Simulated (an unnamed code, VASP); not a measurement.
One calculation of InSb, two programs

```
In Sb
1.0
     0.00000    3.25993    3.25993
     3.25993    0.00000    3.25993
     3.25993    3.25993    0.00000
In Sb
1 1
Direct
  0.00000 0.00000 0.00000
  0.25000 0.25000 0.25000
```

Alike in both runs: task single point; functional HF; k mesh 4 × 4 × 4; occupations gaussian, width 0.1 eV; no spin polarisation.

```csv
,VASP,unnamed code
version,VASP 6.6.1,unnamed code
potentials or method,"VASP PAW PBE potentials, release 64 (In_d, Sb_d_GW)","scalar-relativistic, plane waves, PAW"
plane-wave cutoff (eV),400,420
valence electrons in the cell,28,28
```

|  | VASP | unnamed code | unnamed code less VASP |
| --- | --- | --- | --- |
| gap on the k mesh at the Fermi level (eV) | 5.94 | 5.85 | -0.088 |
| least direct gap on the mesh (eV) | 5.94 | 5.85 | -0.088 |

VASP's potentials were made for PBE, not for HF. With one functional, cell and mesh, what is left measures potentials, basis and numerics.

Neither program's run includes spin-orbit coupling.

Time and hardware:

- unnamed code: 15 s of wall time on 2 threads of an AMD EPYC 9R45 (Zen 5), started by `dft run input.yaml --threads 2 --pin off --max-ram 5120MiB --backend cpu --events-out ev --progress --plain --runs-dir out`.

Each run was timed once on a shared host, so it is rough. A run may also have computed things that aren't shown. The unnamed code was a development build. These times show the scale of the cost.
